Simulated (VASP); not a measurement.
# Ca2Sn2N (Pm) in VASP: relaxation of cell and atoms with PBE

Aim: the relaxation of cell and atoms of Ca2Sn2N with PBE.

All numbers are computed with VASP 6.6.1; they aren't measurements. Logs are shortened: lines on timing, memory, paths and dates and some standing lists are left out, and cuts for length are marked.

### Step 1. The cell of the first run

The structure is monoclinic, space group Pm (No. 6). Conventional cell: a = 4.279 Å, b = 6.646 Å, c = 5.056 Å, α = 90.00°, β = 101.95°, γ = 90.00°. Within 2.9 Å of Ca (site symmetry 1) lie 1 N at 2.16 Å and 2 Sn at 2.63 to 2.81 Å. Sn (site symmetry m) has 2 N at 2.29 to 2.78 Å and 2 Ca at 2.81 Å within 3.0 Å. Within 3.6 Å of Sn (site symmetry m) lie 4 Ca at 2.63 to 3.42 Å and 2 Sn at 3.59 Å. N (site symmetry m) has 2 Ca at 2.16 Å and 2 Sn at 2.29 to 2.78 Å within 2.9 Å.

The cell was generated, and may not be a known phase.

### Step 2. Relaxation of cell and atoms, PBE

File INCAR:

```
SYSTEM = Ca2Sn2N
ALGO = Normal ; EDIFF = 1E-6
EDIFFG = -0.08 ; ENCUT = 600
GGA = PE ; IBRION = 2
ISIF = 3 ; ISMEAR = 0
LASPH = .True. ; LCHARG = .False.
LREAL = .False. ; LWAVE = .False.
NELM = 100 ; NSW = 36
PREC = Accurate ; SIGMA = 0.2
```

File KPOINTS:

```
k-points
0
Gamma
  4 3 3
  0 0 0
```

File POSCAR:

```
Ca2Sn2N
1.0
    4.2794146100      0.0000000000      0.0000000000
    0.0000000000      6.6462568500      0.0000000000
   -1.0466319700      0.0000000000      4.9465496800
Ca Sn N
2 2 1
Direct
    0.1483896500      0.7370546300      0.0245186000
    0.1483896500      0.2629453700      0.0245186000
    0.3582715200      0.0000000000      0.4591681000
    0.5862923000      0.5000000000      0.3064296300
    0.3898856300      0.0000000000      0.9164029500
```

Potentials or basis: VASP PAW PBE potentials, release 64 (Ca_sv, Sn_d, N).

Command:

```bash
$ cat potpaw_PBE.64/Ca_sv/POTCAR potpaw_PBE.64/Sn_d/POTCAR potpaw_PBE.64/N/POTCAR > POTCAR
$ mpirun -np 1 vasp_std > vasp.out
```

OUTCAR:

```text
SYSTEM = Ca2Sn2N
   EDIFF = 1E-6
   EDIFFG = -0.08
   ENCUT = 600
   GGA = PE
   IBRION = 2
   ISIF = 3
   ISMEAR = 0
   LASPH = .True.
   LREAL = .False.
   NELM = 100
   NSW = 36
   PREC = Accurate

 ion  position               nearest neighbor table
   1  0.148  0.737  0.025-   5 2.16   4 2.63   3 2.81   2 3.15   4 3.42
   2  0.148  0.263  0.025-   5 2.16   4 2.63   3 2.81   1 3.15   4 3.42
   3  0.358  0.000  0.459-   5 2.29   2 2.81   1 2.81   4 3.59   4 3.59
   4  0.586  0.500  0.306-   1 2.63   2 2.63   1 3.42   2 3.42   3 3.59   3 3.59
   5  0.390  0.000  0.916-   1 2.16   2 2.16   3 2.29

  LATTYP: Found a simple monoclinic cell.
 ALAT       =     4.2794146100
 B/A-ratio  =     1.5530761695
 C/A-ratio  =     1.1814851692
 COS(beta)  =    -0.2070052485

  Lattice vectors:

 A1 = (   4.2794146100,   0.0000000000,   0.0000000000)
 A2 = (   0.0000000000,   6.6462568500,   0.0000000000)
 A3 = (  -1.0466319700,   0.0000000000,   4.9465496800)

Analysis of symmetry for initial positions (statically):
=====================================================================
 Subroutine PRICEL returns:
 Original cell was already a primitive cell.

 Routine SETGRP: Setting up the symmetry group for a
 simple monoclinic supercell.

 Subroutine GETGRP returns: Found  2 space group operations
 (whereof  2 operations were pure point group operations)
 out of a pool of  4 trial point group operations.

The static configuration has the point symmetry C_1h.

Analysis of symmetry for dynamics (positions and initial velocities):
=====================================================================
 Subroutine PRICEL returns:
 Original cell was already a primitive cell.

 Routine SETGRP: Setting up the symmetry group for a
 simple monoclinic supercell.

 Subroutine GETGRP returns: Found  2 space group operations
 (whereof  2 operations were pure point group operations)
 out of a pool of  4 trial point group operations.

The dynamic configuration has the point symmetry C_1h.

 Subroutine INISYM returns: Found  2 space group operations
 (whereof  2 operations are pure point group operations),
 and found     1 'primitive' translations

----------------------------------------------------------------------------------------

                                     Primitive cell

  volume of cell :     140.6902

  direct lattice vectors                    reciprocal lattice vectors
     4.279414610  0.000000000  0.000000000     0.233676821  0.000000000  0.049443278
     0.000000000  6.646256850  0.000000000     0.000000000  0.150460631  0.000000000
    -1.046631970  0.000000000  4.946549680     0.000000000  0.000000000  0.202161115

  length of vectors
     4.279414610  6.646256850  5.056064894     0.238850359  0.150460631  0.202161115

  position of ions in fractional coordinates (direct lattice)
     0.148389650  0.737054630  0.024518600
     0.148389650  0.262945370  0.024518600
     0.358271520  0.000000000  0.459168100
     0.586292300  0.500000000  0.306429630
     0.389885630  0.000000000  0.916402950

  ion indices of the primitive-cell ions
   primitive index   ion index
                 1           1
                 2           2
                 3           3
                 4           4
                 5           5

----------------------------------------------------------------------------------------

 KPOINTS: k-points

Automatic generation of k-mesh.
 Grid dimensions read from file:
 generate k-points for:    4    3    3

 Generating k-lattice:

  Cartesian coordinates                     Fractional coordinates (reciprocal lattice)
     0.058419205  0.000000000  0.012360820     0.250000000  0.000000000  0.000000000
     0.000000000  0.050153544  0.000000000     0.000000000  0.333333333  0.000000000
     0.000000000  0.000000000  0.067387038     0.000000000  0.000000000  0.333333333

  Length of vectors
     0.059712590  0.050153544  0.067387038

  Shift w.r.t. Gamma in fractional coordinates (k-lattice)
     0.000000000  0.000000000  0.000000000

 Subroutine IBZKPT returns following result:
 ===========================================

 Found     14 irreducible k-points:

 Following reciprocal coordinates:
            Coordinates               Weight
  0.000000  0.000000  0.000000      1.000000
  0.250000  0.000000  0.000000      2.000000
  0.500000  0.000000  0.000000      1.000000
  0.000000  0.333333  0.000000      2.000000
  0.250000  0.333333  0.000000      4.000000
  0.500000  0.333333  0.000000      2.000000
  0.000000  0.000000  0.333333      2.000000
  0.250000  0.000000  0.333333      2.000000
  0.500000  0.000000  0.333333      2.000000
 -0.250000  0.000000  0.333333      2.000000
  0.000000  0.333333  0.333333      4.000000
  0.250000  0.333333  0.333333      4.000000
  0.500000  0.333333  0.333333      4.000000
 -0.250000  0.333333  0.333333      4.000000
   k-points           NKPTS =     14   k-points in BZ     NKDIM =     14   number of bands    NBANDS=     31
   number of dos      NEDOS =    301   number of ions     NIONS =      5
   total plane-waves  NPLWV =  77760
   dimension x,y,z NGX =    36 NGY =   54 NGZ =   40
   dimension x,y,z NGXF=    72 NGYF=  108 NGZF=   80
   ions per type =               2   2   1
   NGX,Y,Z   is equivalent  to a cutoff of  13.99, 13.51, 13.15 a.u.
   NGXF,Y,Z  is equivalent  to a cutoff of  27.97, 27.01, 26.30 a.u.
 SYSTEM =  Ca2Sn2N
   PREC   = accura    normal or accurate (medium, high low for compatibility)
   ISTART =      0    job   : 0-new  1-cont  2-samecut
   ICHARG =      2    charge: 1-file 2-atom 10-const
   ISPIN  =      1    spin polarized calculation?
   LNONCOLLINEAR =      F non collinear calculations
   LSORBIT =      F    spin-orbit coupling
   LASPH  =      T    aspherical Exc in radial PAW
   ENCUT  =  600.0 eV  44.10 Ry    6.64 a.u.   8.55 13.27 10.10*2*pi/ulx,y,z
   NELM   =    100;   NELMIN=  2; NELMDL= -5     # of ELM steps
   EDIFF  = 0.1E-05   stopping-criterion for ELM
   LREAL  =      F    real-space projection
   EDIFFG = -.8E-01   stopping-criterion for IOM
   NSW    =     36    number of steps for IOM
   IBRION =      2    ionic relax: 0-MD 1-quasi-New 2-CG
   NFREE  =      1    steps in history (QN), initial steepest desc. (CG)
   ISIF   =      3    stress and relaxation
   ISYM   =      2    0-nonsym 1-usesym 2-fastsym
   POTIM  = 0.5000    time-step for ionic-motion
   TEBEG  =    0.0;   TEEND  =   0.0 temperature during run
   PSTRESS=    0.0 pullay stress
   NELECT =      53.0000    total number of electrons
   NUPDOWN=      -1.0000    fix difference up-down
   EMIN   =  10.00;   EMAX   =-10.00  energy-range for DOS
   EFERMI =   0.00;   METHOD = LEGACY
   ISMEAR =     0;   SIGMA  =   0.20  broadening in eV -4-tet -1-fermi 0-gaus
   EFERMI_NEDOS =   21; number of points for ismear=-14 and -15
   IALGO  =     38    algorithm
   IMIX   =      4    mixing-type and parameters
     AMIX     =   0.40;   BMIX     =  1.00
     AMIX_MAG =   1.60;   BMIX_MAG =  1.00
  volume/ion in A,a.u.               =      28.14       189.88
  Fermi-wavevector in a.u.,A,eV,Ry     =   1.182348  2.234315 19.020237  1.397948
  Thomas-Fermi vector in A             =   2.318604
   LORBIT       =      0    0 simple, 1 ext, 2 COOP (PROOUT), +10 PAW based schemes
   GGA     = PE    functional components
   LHFCALC =     F    Hartree Fock is set to
   AEXX    =    0.0000 exact exchange contribution
   IVDW    =     0    specifies the selected vdW correction
   LEPSILON=     F    determine dielectric tensor
   LRPA    =     F    only Hartree local field effects (RPA)
 conjugate gradient relaxation of ions
 non-spin polarized calculation
 Gauss-broadening in eV      SIGMA  =   0.20
  energy-cutoff  :      600.00
  volume of cell :      140.69
 maximum number of plane-waves:      4707
 NGX is ok and might be reduce to    36

--------------------------------------- Ionic step        1  -------------------------------------------

 number of electron      52.9999993 magnetization

 Free energy of the ion-electron system (eV)
  ---------------------------------------------------
  ext. energy  EPLUGINS =         0.00000000
  ---------------------------------------------------
  free energy    TOTEN  =       -18.08549922 eV

  energy without entropy =      -18.04573250  energy(sigma->0) =      -18.06561586

------------------------ aborting loop because EDIFF is reached ----------------------------------------

  FORCE on cell =-STRESS in cart. coord.  units (eV):
  Direction    XX          YY          ZZ          XY          YZ          ZX
  --------------------------------------------------------------------------------------
  -------------------------------------------------------------------------------------
  Total        1.3451401      9.6311365      3.8674128      0.0000000      0.0000000      6.2469450
  in kB       15.3184289    109.6791962     44.0420226      0.0000000      0.0000000     71.1400888
  external PRESSURE =      56.3465493 kB  Pullay stress =       0.0000000 kB
[... 98 lines left out ...]
  FREE ENERGIE OF THE ION-ELECTRON SYSTEM (eV)
  ---------------------------------------------------
  free  energy   TOTEN  =       -20.4254478286 eV

  energy  without entropy=      -20.3972253375  energy(sigma->0) =      -20.41133658

 E-fermi :   3.9156     XC(G=0):  -8.8901

 val. band max:        3.8590457244   @ k =   0.2500   0.3333   0.3333
 cond. band min:       4.0918981772   @ k =   0.2500   0.3333   0.0000
 fundamental gap:      0.2328524527
 Fermi energy:         3.9156190302

 k-point     1 :       0.0000    0.0000    0.0000
  band No.  band energies     occupation
      1     -36.8231      2.00000
      2     -36.8040      2.00000
      3     -18.0946      2.00000
      4     -17.9449      2.00000
      5     -17.9271      2.00000
      6     -17.8729      2.00000
[... 465 lines left out ...]
     30       6.3310      0.00000
     31       6.7812      0.00000

 E-fermi :   7.1057     XC(G=0): -10.2203

 val. band max:        7.0768852291   @ k =   0.5000   0.3333   0.0000
 cond. band min:       7.1908198550   @ k =   0.5000   0.0000   0.0000
 fundamental gap:      0.1139346259
 Fermi energy:         7.1057233212

 k-point     1 :       0.0000    0.0000    0.0000
  band No.  band energies     occupation
      1     -33.4473      2.00000
      2     -33.3928      2.00000
      3     -15.4399      2.00000
      4     -15.2887      2.00000
      5     -15.0789      2.00000
      6     -15.0733      2.00000
[... 465 lines left out ...]
     30       8.9803      0.00000
     31       9.3622      0.00000

[... ionic steps 4 to 27 ...]

--------------------------------------- Ionic step       28  -------------------------------------------

 number of electron      53.0000009 magnetization

------------------------ aborting loop because EDIFF is reached ----------------------------------------

  FORCE on cell =-STRESS in cart. coord.  units (eV):
  Direction    XX          YY          ZZ          XY          YZ          ZX
  --------------------------------------------------------------------------------------
  -------------------------------------------------------------------------------------
  Total        0.1782790     -0.1480613      0.1022141      0.0000000      0.0000000     -0.1181003
  in kB        2.4324203     -2.0201331      1.3945988      0.0000000      0.0000000     -1.6113478
  external PRESSURE =       0.6022953 kB  Pullay stress =       0.0000000 kB
[... 63 lines left out ...]
  energy  without entropy=      -22.6020702163  energy(sigma->0) =      -22.62636518

--------------------------------------- Ionic step       30  -------------------------------------------

 number of electron      53.0000000 magnetization

 Free energy of the ion-electron system (eV)
  ---------------------------------------------------
  ext. energy  EPLUGINS =         0.00000000
  ---------------------------------------------------
  free energy    TOTEN  =       -22.65530895 eV

  energy without entropy =      -22.60713300  energy(sigma->0) =      -22.63122098

 E-fermi :   5.5023     XC(G=0):  -9.7490

 val. band max:        5.4241342457   @ k =  -0.2500   0.0000   0.3333
 cond. band min:       5.5061866226   @ k =   0.2500   0.3333   0.0000
 fundamental gap:      0.0820523769
 Fermi energy:         5.5023004685

 k-point     1 :       0.0000    0.0000    0.0000
  band No.  band energies     occupation
      1     -35.0186      2.00000
      2     -34.9783      2.00000
      3     -16.3771      2.00000
      4     -16.1618      2.00000
      5     -16.1463      2.00000
      6     -15.9209      2.00000
[... 497 lines left out ...]
  FREE ENERGIE OF THE ION-ELECTRON SYSTEM (eV)
  ---------------------------------------------------
  free  energy   TOTEN  =       -22.6553089515 eV

  energy  without entropy=      -22.6071330011  energy(sigma->0) =      -22.63122098

 reached required accuracy - stopping structural energy minimisation
```

Wall time 40 min (1 thread of Oxide Virtual Turin-like, shared host); peak memory 0.3 GiB.

What came out:

```
Free energy                           : -22.6553 eV
Relaxed volume                        : 23.55 Å³/atom
Relaxed cell                          : a = 3.385 Å, b = 6.729 Å, c = 5.170 Å, α = 90.00°, β = 89.58°, γ = 90.00°
Space group after relaxing (to 0.1 Å) : Pmm2 (No. 25)
Energy gained by relaxing             : 914.0 meV/atom
Ionic steps                           : 30
Pressure after relaxing               : 0.1 GPa
Largest force after relaxing          : 0.016 eV/Å
Band gap on the k mesh                : zero (an odd number of electrons rules out a gap without spin polarisation)
```

Forces on the atoms (eV/Å):
```
Ca  -0.005 -0.005 -0.002
Ca  -0.005  0.005 -0.002
Sn  -0.004  0.000 -0.016
Sn  -0.002  0.000  0.016
N    0.015  0.000  0.004
```

Stress tensor (GPa, compression positive):
```
 0.01  0.00 -0.14
 0.00  0.00  0.00
-0.14  0.00  0.33
```

The path:
| step | energy change (eV) | largest force (eV/Å) | pressure (GPa) | volume (Å³) |
| --- | --- | --- | --- | --- |
| 1 | 0.0000 | 4.8964 | 5.63 | 140.69 |
| 2 | -2.3373 | 0.7038 | -3.01 | 161.01 |
| 3 | -2.3399 | 0.6690 | -3.08 | 161.64 |
| 4 | -2.6332 | 1.5359 | -0.41 | 149.14 |
| 5 | -2.6549 | 2.2283 | 0.62 | 145.65 |
| 6 | -2.8328 | 1.7436 | 0.75 | 141.58 |
| 7 | -3.2067 | 2.2222 | 2.20 | 129.33 |
| 8 | -2.2704 | 5.1749 | 14.62 | 104.73 |
| 9 | -3.2011 | 2.8813 | 3.46 | 124.93 |
| 10 | -3.4688 | 2.6023 | 2.29 | 123.66 |
| 11 | -3.7599 | 1.6977 | 0.76 | 119.36 |
| 12 | -3.9391 | 1.3170 | 0.36 | 119.88 |
| 13 | -4.2641 | 0.6568 | 0.00 | 121.38 |
| 14 | -4.2839 | 1.2821 | 0.29 | 121.93 |
| 15 | -4.4152 | 0.6041 | -0.42 | 123.00 |
| 16 | -4.4243 | 0.5389 | -0.54 | 123.31 |
| 17 | -4.4534 | 0.3256 | -0.40 | 122.22 |
| 18 | -4.4718 | 0.2404 | 0.01 | 120.36 |
| 19 | -4.4813 | 0.2100 | 0.18 | 119.97 |
| 20 | -4.4846 | 0.2048 | 0.34 | 119.60 |
| 21 | -4.4921 | 0.1933 | -0.13 | 120.31 |
| 22 | -4.4960 | 0.1786 | -0.74 | 121.29 |
| 23 | -4.5004 | 0.1763 | -0.71 | 121.12 |
| 24 | -4.5125 | 0.1716 | -0.61 | 120.63 |
| 25 | -4.5317 | 0.1621 | -0.36 | 119.63 |
| 26 | -4.5450 | 0.3799 | 0.29 | 117.57 |
| 27 | -4.5542 | 0.3505 | 0.16 | 117.51 |
| 28 | -4.5577 | 0.3412 | 0.06 | 117.43 |
| 29 | -4.5652 | 0.2069 | 0.07 | 117.55 |
| 30 | -4.5698 | 0.0164 | 0.11 | 117.75 |

Final structure:
```yaml
crystal:
  lattice:
    - [3.36817, 0.00000, 0.33259]
    - [0.00000, 6.72886, 0.00000]
    - [-0.47051, 0.00000, 5.14888]
  atoms:
    - { symbol: Ca, position: [0.02589, 0.76259, 0.96006] }
    - { symbol: Ca, position: [0.02589, 0.23741, 0.96006] }
    - { symbol: Sn, position: [0.52991, 0.00000, 0.47449] }
    - { symbol: Sn, position: [0.52387, 0.50000, 0.44790] }
    - { symbol: N, position: [0.52567, 0.00000, 0.88853] }
```

Levels at points of the mesh, in eV from the Fermi level:
```tsv
k point	band 24	band 25	band 26	band 27	band 28	band 29
(0.00, 0.00, 0.00)	-1.77	-1.63	-1.24	1.01	1.94	3.34
(0.50, 0.00, 0.00)	-2.66	-2.35	-0.91	-0.69	0.53	1.59
```

Caveat: the k points lie up to 0.46 Å⁻¹ apart in the final cell, too coarse for converged energies and pressures of a metal; the volume moved by over 15 % at a fixed basis, so the end points are rough; spin-orbit coupling is left out, which moves the levels of the heavy elements.

The gap in the log of VASP goes by the Fermi energy; the results here count the filled bands.